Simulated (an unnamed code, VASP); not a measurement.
**Sb in VASP and in the unnamed code**

File INCAR:

```
SYSTEM = Sb
PREC = Accurate ; ENCUT = 400
EDIFF = 1E-8 ; ISMEAR = -1
SIGMA = 0.05 ; LREAL = .False.
LASPH = .True. ; NELM = 120
ALGO = Normal ; ISIF = 2
LWAVE = .False. ; LCHARG = .False.
GGA = PS ; LEFG = .True.
NBANDS = 8 ; GGA_COMPAT = .False.
```

The input KPOINTS:

```
regular mesh
0
Gamma
  19 19 19
  0 0 0
```

Contents of POSCAR:

```
Sb
1.0
   -1.5050000000      1.5050000000      2.5296000000
    1.5050000000     -1.5050000000      2.5296000000
    1.5050000000      1.5050000000     -2.5296000000
Sb
1
Direct
    0.0000000000      0.0000000000      0.0000000000
```

Input for the unnamed code:

```yaml
crystal:
  lattice:
    - [-1.505, 1.505, 2.5296]
    - [1.505, -1.505, 2.5296]
    - [1.505, 1.505, -2.5296]
  atoms:
    - { symbol: Sb, position: [0.0, 0.0, 0.0] }
kpoints:
  mp_grid: { grid: [19, 19, 19] }
scf:
  occupations: { method: fermi_dirac, width: 0.05 }
hamiltonian:
  xc: pbesol
  pseudopotentials: { kind: all_electron, datasets: crystal }
output:
  forces: true
  stress: true
  eigenvalues: true
  efg: { contact_densities: true }
```

Change from the starting cell: zz strain of +2 %, crystal datasets.

Alike in both runs: task electric field gradients; functional PBEsol; k mesh 19 × 19 × 19; occupations fermi-dirac, width 0.05 eV; no spin polarisation.

```csv
,VASP,unnamed code
version,VASP 6.6.1,unnamed code
potentials or method,"VASP PAW PBE potentials, release 64 (Sb), cutoff 400 eV","all-electron PAW with datasets made for the crystal, scalar-relativistic"
```

VASP gave:

* pressure (GPa): 13.1
* traceless stress, the component that is largest in VASP (GPa): -1.42
* size of Vzz on the site where it differs most (V/Å²): 40.2

Task: What did the unnamed code give for the same quantities?

Result: Pressure (GPa): 12.9; traceless stress, the component that is largest in VASP (GPa): -1.29; size of Vzz on the site where it differs most (V/Å²): 40.5.

VASP's potentials were made for PBE, not for PBEsol. The unnamed code ran all-electron here, and VASP with PAW potentials.

Spin-orbit coupling is off throughout.

Cost of the runs:

- unnamed code: 13 s of wall time on 1 thread of an Arm Neoverse V2, started by `dft run input.yaml --threads 1 --pin off --max-ram 3072MiB --backend cpu --events-out ev --progress --plain --runs-dir out`.

Each time is that of a single run on a host shared with other jobs, which can slow it. A run may also have computed things that aren't shown. The unnamed code was a development build. These times show the scale of the cost.
